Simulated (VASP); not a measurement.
# NaCdIn (P-6m2) in VASP: a series of runs, part 2 of 2

VASP 6.6.1.

### 3 Single point, PBE (28.55 Å³/atom)

This run uses another cell than the first one, of 28.55 Å³/atom.

File INCAR:

```
SYSTEM = NaCdIn
  PREC = Accurate
  ENCUT = 520
  EDIFF = 1E-6
  ISMEAR = 0
  SIGMA = 0.1
  LREAL = .FALSE.
  LASPH = .TRUE.
  NELM = 100
  ALGO = Fast
  ISIF = 2
  LWAVE = .FALSE.
  LCHARG = .FALSE.
  GGA = PE
  NBANDS = 23
```

File KPOINTS:

```
Automatic mesh
0
G
  12 12 14
  0 0 0
```

File POSCAR:

```
NaCdIn
1.0
    5.2368417922      0.0000000028      0.0000000000
   -2.6184208985      4.5352380263      0.0000000000
    0.0000000000      0.0000000000      3.6064690716
Na Cd In
1 1 1
Direct
    0.0000000000      0.0000000000      0.0000000000
    0.6666666667      0.3333333333      0.5000000000
    0.3333333333      0.6666666667      0.5000000000
```

Potentials or basis: VASP PAW PBE potentials, release 64 (Na_pv, Cd, In_d).

Command:

```console
cat potpaw_PBE.64/Na_pv/POTCAR potpaw_PBE.64/Cd/POTCAR potpaw_PBE.64/In_d/POTCAR > POTCAR
mpirun -np 1 vasp_std > vasp.out
```

OUTCAR:

```text
SYSTEM = NaCdIn
   PREC = Accurate
   ENCUT = 520
   EDIFF = 1E-6
   ISMEAR = 0
   LREAL = .FALSE.
   LASPH = .TRUE.
   NELM = 100
   ISIF = 2
   GGA = PE

 ion  position               nearest neighbor table
   1  0.000  0.000  0.000-
   2  0.667  0.333  0.500-   3 3.02   3 3.02   3 3.02
   3  0.333  0.667  0.500-   2 3.02   2 3.02   2 3.02

  LATTYP: Found a hexagonal cell.
 ALAT       =     5.2368417922
 C/A-ratio  =     0.6886725272

  Lattice vectors:

 A1 = (   5.2368417922,   0.0000000028,   0.0000000000)
 A2 = (  -2.6184208985,   4.5352380263,   0.0000000000)
 A3 = (   0.0000000000,   0.0000000000,   3.6064690716)

Analysis of symmetry for initial positions (statically):
=====================================================================
 Subroutine PRICEL returns:
 Original cell was already a primitive cell.

 Routine SETGRP: Setting up the symmetry group for a
 hexagonal supercell.

 Subroutine GETGRP returns: Found 12 space group operations
 (whereof 12 operations were pure point group operations)
 out of a pool of 24 trial point group operations.
[... 163 lines left out ...]
  free energy    TOTEN  =        -4.98942491 eV

  energy without entropy =       -4.98340143  energy(sigma->0) =       -4.98641317

 E-fermi :   2.8273     XC(G=0):  -8.8557

 val. band max:        2.8201061863   @ k =   0.2500   0.0000   0.2143
 cond. band min:       2.8327380318   @ k =   0.1667   0.0000   0.2857
 fundamental gap:      0.0126318455
 Fermi energy:         2.8272807234

 k-point     1 :       0.0000    0.0000    0.0000
  band No.  band energies     occupation
      1     -21.7126      2.00000
      2     -21.7126      2.00000
      3     -21.7125      2.00000
      4     -11.6724      2.00000
      5     -11.5740      2.00000
      6     -11.5740      2.00000
[... 613 lines left out ...]
     22      10.4862      0.00000
     23      11.5027      0.00000

 [... further k-points ...]

------------------------ aborting loop because EDIFF is reached ----------------------------------------

  FORCE on cell =-STRESS in cart. coord.  units (eV):
  Direction    XX          YY          ZZ          XY          YZ          ZX
  --------------------------------------------------------------------------------------
  -------------------------------------------------------------------------------------
  Total       -0.9398639     -0.9398639     -0.9663302     -0.0000000      0.0000000      0.0000000
  in kB      -17.5801992    -17.5801992    -18.0752530     -0.0000000      0.0000000      0.0000000
  external PRESSURE =     -17.7452171 kB  Pullay stress =       0.0000000 kB

 VOLUME and BASIS-vectors are now :
 -----------------------------------------------------------------------------
  energy-cutoff  :      520.00
  volume of cell :       85.65
      direct lattice vectors                 reciprocal lattice vectors
     5.236841792  0.000000003  0.000000000     0.190954785  0.110247797  0.000000000
    -2.618420899  4.535238026  0.000000000    -0.000000000  0.220495593  0.000000000
     0.000000000  0.000000000  3.606469072     0.000000000  0.000000000  0.277279516

 POSITION                                       TOTAL-FORCE (eV/Angst)
 -----------------------------------------------------------------------------------
      0.00000      0.00000      0.00000         0.000000     -0.000000      0.000000
      2.61842      1.51175      1.80323        -0.000000      0.000000      0.000000
     -0.00000      3.02349      1.80323         0.000000     -0.000000      0.000000
 -----------------------------------------------------------------------------------
    total drift:                                0.000000     -0.000000      0.000000

  FREE ENERGIE OF THE ION-ELECTRON SYSTEM (eV)
  ---------------------------------------------------
  free  energy   TOTEN  =        -4.9894249097 eV

  energy  without entropy=       -4.9834014267  energy(sigma->0) =       -4.98641317
```

stdout:

```text
POSCAR found type information on POSCAR NaCdIn
 POSCAR found :  3 types and       3 ions
 scaLAPACK will be used
 LDA part: xc-table for (Slater+PW92), standard interpolation
 POSCAR, INCAR and KPOINTS ok, starting setup
 FFT: planning ... GRIDC
 FFT: planning ... GRID_SOFT
 FFT: planning ... GRID
 WAVECAR not read
 entering main loop
```

It took 2.7 min on 1 thread of Intel Xeon Platinum 8488C (Sapphire Rapids), shared host; peak memory 0.44 GiB.

What came out:

```
Free energy            : -4.9894 eV
Pressure               : -1.8 GPa
Band gap on the k mesh : zero (bands 16 and 17 overlap by 2.78 eV)
```

Levels at points of the mesh, in eV from the Fermi level:
| k point | band 12 | band 13 | band 14 | band 15 | band 16 | band 17 | band 18 | band 19 | band 20 | band 21 |
| --- | --- | --- | --- | --- | --- | --- | --- | --- | --- | --- |
| (0.00, 0.00, 0.00) | -8.51 | -8.51 | -7.20 | -0.33 | 0.32 | 0.32 | 2.43 | 2.43 | 3.57 | 4.45 |
| (0.50, 0.00, 0.00) | -8.52 | -8.51 | -5.91 | -4.45 | -1.00 | 0.24 | 5.60 | 6.45 | 6.70 | 7.19 |
| (0.00, 0.00, 0.50) | -8.64 | -8.55 | -5.06 | -2.50 | 2.04 | 2.04 | 2.08 | 3.11 | 4.36 | 4.36 |
| (0.50, 0.00, 0.50) | -8.59 | -8.47 | -4.01 | -2.36 | -1.17 | 0.24 | 0.65 | 2.44 | 4.08 | 4.69 |

Caveat: spin-orbit coupling is left out, which moves the levels of the heavy elements.

### 4 Relaxation of shape and atoms at fixed volume, PBE (22.84 Å³/atom)

This run uses another cell than the first one, of 22.84 Å³/atom.

File INCAR:

```
ALGO = Fast
EDIFF = 1E-6
EDIFFG = -0.01
ENCUT = 600
GGA = PE
IBRION = 2
ISIF = 4
ISMEAR = 0
LASPH = T
LCHARG = F
LREAL = F
LWAVE = F
NELM = 80
NSW = 50
PREC = Accurate
SIGMA = 0.1
```

File KPOINTS:

```
k-points
0
Gamma
  12 12 14
```

File POSCAR:

```
NaCdIn
1.0
    4.9637204270      0.0000000027      0.0000000000
   -2.4818602158      4.2987079857      0.0000000000
    0.0000000000      0.0000000000      3.2114153695
Na Cd In
1 1 1
Direct
    0.0000000000      0.0000000000      0.0000000000
    0.6666666667      0.3333333333      0.5000000000
    0.3333333333      0.6666666667      0.5000000000
```

Command:

```console
cat potpaw_PBE.64/Na_pv/POTCAR potpaw_PBE.64/Cd/POTCAR potpaw_PBE.64/In_d/POTCAR > POTCAR
mpirun -np 1 vasp_std > vasp.out
```

Run time: 4.6 min. Hardware: 1 thread of Intel Xeon Platinum 8488C (Sapphire Rapids), shared host; peak memory 0.43 GiB.

The run converged. Its results:

| Item | Value |
| --- | --- |
| Free energy | -4.9141 eV |
| Energy gained by relaxing | 0.2 meV/atom |
| Ionic steps | 3 |
| Pressure after relaxing | 4.6 GPa |
| Band gap on the k mesh | zero (bands 16 and 17 overlap by 3.32 eV) |

The path:
```
step  energy change (eV)  largest force (eV/Å)  pressure (GPa)  volume (Å³)
   1              0.0000                0.0000            4.67        68.52
   2             -0.0004                0.0000            4.61        68.52
   3             -0.0005                0.0000            4.57        68.52
```

Final structure:
```
CELL_PARAMETERS angstrom
4.97628 0.00000 0.00000
-2.48814 4.30959 0.00000
0.00000 0.00000 3.19522
ATOMIC_POSITIONS crystal
Na 0.00000 0.00000 0.00000
Cd 0.66667 0.33333 0.50000
In 0.33333 0.66667 0.50000
```

Levels at points of the mesh, in eV from the Fermi level:
```
           k point  band 12  band 13  band 14  band 15  band 16  band 17  band 18  band 19  band 20
(0.00, 0.00, 0.00)    -8.72    -8.72    -8.37    -0.24    -0.13    -0.13     2.30     2.30     3.83
(0.50, 0.00, 0.00)    -8.73    -8.72    -6.75    -5.34    -1.64     0.14     6.60     7.27     7.79
(0.00, 0.00, 0.50)    -8.99    -8.77    -4.87    -3.23     2.53     2.53     2.99     3.72     4.84
(0.50, 0.00, 0.50)    -8.90    -8.64    -3.71    -2.16    -1.75    -0.06     0.78     3.29     4.61
```

Caveat: spin-orbit coupling is left out, which moves the levels of the heavy elements.

### 5 Overview

```tsv
task	cell	cutoff (eV)	gap on the mesh (eV)	pressure (GPa)
single point	a = 5.202, b = 5.202, c = 3.522 Å, angles 90.0, 90.0, 120.0°, 3 atoms	520	none	-1.2
single point	a = 5.237, b = 5.237, c = 3.606 Å, angles 90.0, 90.0, 120.0°, 3 atoms	520	none	-1.8
relaxation of shape and atoms at fixed volume	relaxed from a = 4.964, b = 4.964, c = 3.211 Å, angles 90.0, 90.0, 120.0°, 3 atoms	600	none	4.6
```

Alike in all rows: level PBE; potentials or basis VASP PAW PBE potentials, release 64 (Na_pv, Cd, In_d); no spin polarisation; k mesh 12 × 12 × 14; smearing gaussian 0.1 eV.

Caveats: spin-orbit coupling is left out, which moves the levels of the heavy elements.

Total energies depend on the potentials used, so only differences within one code and one set of settings carry meaning.

The gap in the log of VASP goes by the Fermi energy; the results here count the filled bands.